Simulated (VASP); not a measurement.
# FeNi3 in VASP: further runs

Runs on FeNi3. Level: PBE. Tasks: single point.

Everything below comes from runs of VASP 6.6.1. Logs are shortened: lines on timing, memory, paths and dates and some standing lists are left out, and cuts for length are marked.

### 1 The cell of the first run

The structure is tetragonal, space group P4/mmm (No. 123). Conventional cell: a = 3.473 Å, b = 3.473 Å, c = 3.622 Å, α = 90.00°, β = 90.00°, γ = 90.00°. Within 3.2 Å of Fe (site symmetry 4/mmm) lie 12 Ni at 2.46 to 2.51 Å. Within 3.2 Å of Ni (site symmetry mmm) lie 8 Ni at 2.46 to 2.51 Å and 4 Fe at 2.51 Å. Within 3.2 Å of Ni (site symmetry 4/mmm) lie 4 Fe at 2.46 Å and 8 Ni at 2.51 Å.

### 2 Single point, PBE, collinear spin, ferromagnetic start (biaxial strain in the a-b plane: -2.0 %, then relaxed in part)

INCAR

```
PREC     = Accurate       # precision mode
ENCUT    = 600            # plane-wave cutoff, eV
EDIFF    = 1E-6           # SCF threshold, eV
ISMEAR   = 0              # smearing method
SIGMA    = 0.1            # smearing width, eV
LREAL    = F              # projectors in reciprocal space
LASPH    = T              # aspherical terms in the spheres
NELM     = 200            # most SCF steps
ALGO     = Normal         # electronic algorithm
ISIF     = 2              # what is computed and relaxed
LWAVE    = F              # write WAVECAR
LCHARG   = T              # write CHGCAR
ISPIN    = 2              # spin polarisation
MAGMOM   = 3.2 0.75 0.75 0.75 # initial moments
LORBIT   = 11             # projections on sites
LMAXMIX  = 4              # l up to which the mixer works
GGA      = PE             # functional
LVHAR    = T            
NBANDS   = 31             # bands
GGA_COMPAT= F            
KPAR     = 4
```

KPOINTS

```
Automatic mesh
0
Gamma
  14 14 14
```

POSCAR

```
FeNi3
1.0
    3.4728306404      0.0000000000      0.0000000000
    0.0000000000      3.4728306404      0.0000000000
    0.0000000000      0.0000000000      3.6220980613
Fe Ni
1 3
Direct
    0.0000000000      0.0000000000      0.0000000000
    0.0000000000      0.5000000000      0.5000000000
    0.5000000000      0.5000000000      0.0000000000
    0.5000000000      0.0000000000      0.5000000000
```

Potentials or basis: VASP PAW PBE potentials, release 64 (Fe, Ni).

On the command line:

```bash
> cat potpaw_PBE.64/Fe/POTCAR potpaw_PBE.64/Ni/POTCAR > POTCAR
> mpirun -np 4 vasp_std > vasp.out
```

OUTCAR:

```text
PREC = Accurate
   ENCUT = 600
   EDIFF = 1E-6
   ISMEAR = 0
   LREAL = F
   LASPH = T
   NELM = 200
   ISIF = 2
   ISPIN = 2
   LORBIT = 11
   GGA = PE

 ion  position               nearest neighbor table
   1  0.000  0.000  0.000-   3 2.46   3 2.46   3 2.46   3 2.46   4 2.51   2 2.51   2 2.51   2 2.51
                             4 2.51   4 2.51   4 2.51   2 2.51
   2  0.000  0.500  0.500-   4 2.46   4 2.46   4 2.46   4 2.46   3 2.51   1 2.51   3 2.51   1 2.51
                             3 2.51   1 2.51   3 2.51   1 2.51
   3  0.500  0.500  0.000-   1 2.46   1 2.46   1 2.46   1 2.46   4 2.51   2 2.51   4 2.51   4 2.51
                             4 2.51   2 2.51   2 2.51   2 2.51
   4  0.500  0.000  0.500-   2 2.46   2 2.46   2 2.46   2 2.46   3 2.51   1 2.51   3 2.51   3 2.51
                             1 2.51   3 2.51   1 2.51   1 2.51

  LATTYP: Found a simple tetragonal cell.
 ALAT       =     3.4728306404
 C/A-ratio  =     1.0429814858

  Lattice vectors:

 A1 = (   3.4728306404,   0.0000000000,   0.0000000000)
 A2 = (   0.0000000000,   3.4728306404,   0.0000000000)
 A3 = (   0.0000000000,   0.0000000000,   3.6220980613)

Analysis of symmetry for initial positions (statically):
=====================================================================
 Subroutine PRICEL returns:
 Original cell was already a primitive cell.

 Routine SETGRP: Setting up the symmetry group for a
 simple tetragonal supercell.

 Subroutine GETGRP returns: Found 16 space group operations
 (whereof 16 operations were pure point group operations)
 out of a pool of 16 trial point group operations.

The static configuration has the point symmetry D_4h.

Analysis of symmetry for dynamics (positions and initial velocities):
=====================================================================
 Subroutine PRICEL returns:
 Original cell was already a primitive cell.

 Routine SETGRP: Setting up the symmetry group for a
 simple tetragonal supercell.

 Subroutine GETGRP returns: Found 16 space group operations
 (whereof 16 operations were pure point group operations)
 out of a pool of 16 trial point group operations.

The dynamic configuration has the point symmetry D_4h.

Analysis of structural, dynamic, and magnetic symmetry:
=====================================================================
 Subroutine PRICEL returns:
 Original cell was already a primitive cell.

 Routine SETGRP: Setting up the symmetry group for a
[... 136 lines left out ...]
   LHFCALC =     F    Hartree Fock is set to
   AEXX    =    0.0000 exact exchange contribution
   IVDW    =     0    specifies the selected vdW correction
   LEPSILON=     F    determine dielectric tensor
   LRPA    =     F    only Hartree local field effects (RPA)
 spin polarized calculation
 Gauss-broadening in eV      SIGMA  =   0.10
  energy-cutoff  :      600.00
  volume of cell :       43.68
 maximum number of plane-waves:      1486
 NGX is ok and might be reduce to    28

 number of electron      37.9999985 magnetization       4.7722037

 Free energy of the ion-electron system (eV)
  ---------------------------------------------------
  ext. energy  EPLUGINS =         0.00000000
  ---------------------------------------------------
  free energy    TOTEN  =       -24.97605514 eV

  energy without entropy =      -24.96095780  energy(sigma->0) =      -24.96850647

 E-fermi :   8.8243     XC(G=0): -13.2571

 val. band max:        8.8238001801   @ k =   0.4286   0.2857   0.2857
 cond. band min:       8.8265065935   @ k =   0.3571   0.2857   0.4286
 fundamental gap:      0.0027064135
 Fermi energy:         8.8243034503

 spin component 1

 k-point     1 :       0.0000    0.0000    0.0000
  band No.  band energies     occupation
      1      -0.3703      1.00000
      2       3.4180      1.00000
      3       3.4401      1.00000
      4       4.0931      1.00000
      5       4.1775      1.00000
      6       4.1775      1.00000
[... 805 lines left out ...]
     30      22.9884      0.00000
     31      23.2336      0.00000

 [... further k-points ...]

 spin component 2

 k-point     1 :       0.0000    0.0000    0.0000
  band No.  band energies     occupation
      1      -0.3243      1.00000
      2       4.4262      1.00000
      3       4.4788      1.00000
      4       4.4891      1.00000
      5       5.1679      1.00000
      6       5.1679      1.00000
[... 805 lines left out ...]
     30      23.3068      0.00000
     31      23.5269      0.00000

 [... further k-points ...]

------------------------ aborting loop because EDIFF is reached ----------------------------------------

  FORCE on cell =-STRESS in cart. coord.  units (eV):
  Direction    XX          YY          ZZ          XY          YZ          ZX
  --------------------------------------------------------------------------------------
  -------------------------------------------------------------------------------------
  Total        1.5784288      1.5784288     -0.0124448      0.0000000      0.0000000      0.0000000
  in kB       57.8906143     57.8906143     -0.4564264      0.0000000      0.0000000      0.0000000
  external PRESSURE =      38.4416007 kB  Pullay stress =       0.0000000 kB

 VOLUME and BASIS-vectors are now :
 -----------------------------------------------------------------------------
  energy-cutoff  :      600.00
  volume of cell :       43.68
      direct lattice vectors                 reciprocal lattice vectors
     3.472830640  0.000000000  0.000000000     0.287949544  0.000000000  0.000000000
     0.000000000  3.472830640  0.000000000     0.000000000  0.287949544  0.000000000
     0.000000000  0.000000000  3.622098061     0.000000000  0.000000000  0.276083083

 POSITION                                       TOTAL-FORCE (eV/Angst)
 -----------------------------------------------------------------------------------
      0.00000      0.00000      0.00000         0.000000      0.000000      0.000000
      0.00000      1.73642      1.81105         0.000000      0.000000      0.000000
      1.73642      1.73642      0.00000         0.000000      0.000000      0.000000
      1.73642      0.00000      1.81105         0.000000      0.000000      0.000000
 -----------------------------------------------------------------------------------
    total drift:                                0.000000      0.000000      0.000000

  FREE ENERGIE OF THE ION-ELECTRON SYSTEM (eV)
  ---------------------------------------------------
  free  energy   TOTEN  =       -24.9760551407 eV

  energy  without entropy=      -24.9609577999  energy(sigma->0) =      -24.96850647

 total charge

# of ion       s       p       d       tot
------------------------------------------
    1        0.481   0.518   6.128   7.127
    2        0.511   0.526   8.334   9.370
    3        0.514   0.529   8.330   9.373
    4        0.511   0.526   8.334   9.370
--------------------------------------------------
tot          2.017   2.098  31.125  35.241

 magnetization (x)

# of ion       s       p       d       tot
------------------------------------------
    1        0.012   0.001   2.874   2.887
    2       -0.015  -0.043   0.683   0.624
    3       -0.015  -0.042   0.714   0.656
    4       -0.015  -0.043   0.683   0.624
--------------------------------------------------
tot         -0.033  -0.128   4.953   4.792
```

OSZICAR:

```text
N       E                     dE             d eps       ncg     rms          rms(c)
DAV:   1     0.260007016213E+03    0.26001E+03   -0.18334E+04 37624   0.192E+03
DAV:   2    -0.111247699912E+02   -0.27113E+03   -0.25487E+03 35747   0.336E+02
DAV:   3    -0.288932386790E+02   -0.17768E+02   -0.16905E+02 39198   0.113E+02
DAV:   4    -0.291539558859E+02   -0.26072E+00   -0.26043E+00 41433   0.145E+01
DAV:   5    -0.291615817042E+02   -0.76258E-02   -0.76254E-02 53006   0.193E+00    0.209E+01
DAV:   6    -0.262984604853E+02    0.28631E+01   -0.23736E+01 40136   0.814E+01    0.199E+01
DAV:   7    -0.294528940414E+02   -0.31544E+01   -0.19187E+01 42214   0.102E+02    0.267E+01
DAV:   8    -0.249260452420E+02    0.45268E+01   -0.13777E+01 49176   0.470E+01    0.628E+00
DAV:   9    -0.251437230093E+02   -0.21768E+00   -0.10165E+00 53703   0.259E+01    0.669E+00
DAV:  10    -0.250037069040E+02    0.14002E+00   -0.35148E-01 43267   0.206E+01    0.292E+00
DAV:  11    -0.249746143211E+02    0.29093E-01   -0.10258E-01 52987   0.818E+00    0.142E+00
DAV:  12    -0.249735831216E+02    0.10312E-02   -0.26895E-02 51156   0.182E+00    0.962E-01
DAV:  13    -0.249758913410E+02   -0.23082E-02   -0.38886E-03 47232   0.159E+00    0.259E-01
DAV:  14    -0.249760358124E+02   -0.14447E-03   -0.93504E-04 54396   0.480E-01    0.512E-02
DAV:  15    -0.249760559902E+02   -0.20178E-04   -0.15809E-04 50816   0.168E-01    0.710E-02
DAV:  16    -0.249760557641E+02    0.22612E-06   -0.43713E-05 42127   0.153E-01    0.170E-02
DAV:  17    -0.249760551407E+02    0.62342E-06   -0.53303E-06 36148   0.244E-02
   1 F= -.24976055E+02 E0= -.24968506E+02  d E =-.150973E-01  mag=     4.7730
```

stdout:

```text
POSCAR found type information on POSCAR FeNi
 POSCAR found :  2 types and       4 ions
 scaLAPACK will be used
 LDA part: xc-table for (Slater+PW92), standard interpolation
 POSCAR, INCAR and KPOINTS ok, starting setup
 FFT: planning ... GRIDC
 FFT: planning ... GRID_SOFT
 FFT: planning ... GRID
 WAVECAR not read
 entering main loop
```

It took 2.4 min on 4 MPI ranks of AMD EPYC 9R45 (Zen 5), shared host; peak memory 0.69 GiB.

Results:

- Free energy: -24.9761 eV
- Pressure: 3.8 GPa
- Net moment: 4.77 μB per cell
- Site moments: Fe +2.89; Ni +0.62, +0.66 (each value once) μB
- Valence electrons inside the program's atomic spheres: Fe 7.13; Ni 9.37

Caveat: the cell differs from its parent crystal (biaxial strain in the a-b plane: -2.0 %, then relaxed in part); the stress differs along the axes, from -0 to 6 GPa.

### 3 Single point, PBE, collinear spin, ferromagnetic start

This run uses another cell than the first one, of 9.39 Å³/atom.

INCAR

```
PREC = Accurate ; ENCUT = 520
EDIFF = 1E-6 ; ISMEAR = 0
SIGMA = 0.1 ; LREAL = False
LASPH = True ; NELM = 150
ALGO = Fast ; ISIF = 2
LWAVE = False ; LCHARG = False
ISPIN = 2 ; MAGMOM = 3.07 0.76 0.76 0.76
LORBIT = 11 ; LMAXMIX = 4
GGA = PE ; NBANDS = 31
```

KPOINTS

```
regular mesh
0
Gamma
  12 12 12
```

POSCAR

```
FeNi3
1.0
    3.3492111506      0.0000000000      0.0000000000
    0.0000000000      3.3492111506      0.0000000000
    0.0000000000      0.0000000000      3.3492111506
Fe Ni
1 3
Direct
    0.0000000000      0.0000000000      0.0000000000
    0.0000000000      0.5000000000      0.5000000000
    0.5000000000      0.5000000000      0.0000000000
    0.5000000000      0.0000000000      0.5000000000
```

Potentials or basis: VASP PAW PBE potentials, release 64 (Fe, Ni).

On the command line:

```bash
> cat potpaw_PBE.64/Fe/POTCAR potpaw_PBE.64/Ni/POTCAR > POTCAR
> mpirun -np 1 vasp_std > vasp.out
```

Run time: 5.1 min. Hardware: 1 thread of AMD EPYC 7R43 (Zen 3), shared host; peak memory 0.24 GiB.

It converged, with:

```
Free energy                                           : -24.1068 eV
Pressure                                              : 49.2 GPa
Net moment                                            : 4.58 μB per cell
Site moments                                          : Fe +2.70; Ni +0.61 μB
Valence electrons inside the program's atomic spheres : Fe 7.49; Ni 9.69
```

Levels at points of the mesh, in eV from the Fermi level:
Spin up:
| k point | band 18 | band 19 | band 20 | band 21 | band 22 | band 23 | band 24 | band 25 |
| --- | --- | --- | --- | --- | --- | --- | --- | --- |
| (0.00, 0.00, 0.00) | -0.57 | -0.44 | -0.44 | -0.44 | 2.44 | 2.44 | 2.44 | 10.52 |
| (0.50, 0.00, 0.00) | -1.79 | -1.35 | -1.17 | -0.57 | -0.44 | 8.61 | 8.61 | 8.64 |
| (0.50, 0.50, 0.00) | -1.76 | -1.73 | -1.72 | 1.10 | 1.10 | 1.29 | 1.35 | 12.62 |
| (0.50, 0.50, 0.50) | -0.74 | -0.73 | -0.73 | -0.73 | -0.68 | -0.68 | -0.68 | 6.80 |
Spin down:
```tsv
k point	band 15	band 16	band 17	band 18	band 19	band 20
(0.00, 0.00, 0.00)	0.32	0.32	1.13	1.13	1.49	1.49
(0.50, 0.00, 0.00)	-1.11	-0.52	-0.29	-0.29	0.33	0.45
(0.50, 0.50, 0.00)	-1.57	-1.03	-0.90	0.08	0.08	0.27
(0.50, 0.50, 0.50)	-0.63	-0.63	0.05	0.05	0.05	0.92
```

Caveat: the cell stands under pressure.
